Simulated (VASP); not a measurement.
Write the native input for VASP 6.6.1 that does the following.

| Quantity | Value |
| --- | --- |
| Task | single point |
| Functional | PBE |
| Potentials or basis | VASP PAW PBE potentials, release 64 (Cd_sv_GW, N, Si) |
| Cutoff | 700 eV |
| k mesh | 8 × 8 × 4 |
| Occupations | fermi-dirac, width 0.02 eV |
| Spin | no spin polarisation |
| Dipole correction | no |
| Further INCAR settings | ALGO = Normal; EDIFF = 1e-06; NBANDS = 44 |

The structure of CdSiN2 lies in POSCAR:

```
CdSiN2
1.0
    3.0893485009      0.0000000000      0.0000000000
    0.0000000000      3.0893485009      0.0000000000
    0.0000000000      0.0000000000     10.3158758027
Cd N Si
2 4 2
Direct
    0.5000000000      0.0000000000      0.8616232094
    0.0000000000      0.5000000000      0.1383767906
    0.5000000000      0.5000000000      0.0000000000
    0.0000000000      0.0000000000      0.3247102099
    0.5000000000      0.5000000000      0.5000000000
    0.0000000000      0.0000000000      0.6752897901
    0.5000000000      0.0000000000      0.3956755403
    0.0000000000      0.5000000000      0.6043244597
```

One way to write it, as run:

INCAR

```
SYSTEM = CdSiN2
  ALGO = Normal
  EDIFF = 1E-6
  ENCUT = 700
  GGA = PE
  GGA_COMPAT = .False.
  ISIF = 2
  ISMEAR = -1
  LASPH = .True.
  LCHARG = .False.
  LREAL = .False.
  LWAVE = .False.
  NBANDS = 44
  NELM = 120
  PREC = Accurate
  SIGMA = 0.02
```

KPOINTS

```
k-points
0
Gamma
  8 8 4
  0 0 0
```

Potentials or basis: VASP PAW PBE potentials, release 64 (Cd_sv_GW, N, Si).

Run with:

```sh
$ cat potpaw_PBE.64/Cd_sv_GW/POTCAR potpaw_PBE.64/N/POTCAR potpaw_PBE.64/Si/POTCAR > POTCAR
$ mpirun -np 1 vasp_std > vasp.out
```

It gave:

* Pressure: 4.3 GPa
* Largest force: 0.256 eV/Å
* Band gap on the k mesh: zero (bands 34 and 35 overlap by 0.40 eV)

Caveat: the cell stands under pressure; semilocal functionals underestimate gaps, and a narrow one can read as zero.

Run time: 6.1 min on 1 thread of Intel(R) Xeon(R) Platinum 8259CL CPU @ 2.50GHz (Skylake/Cascade Lake), on a shared host, peak memory 0.44 GiB.
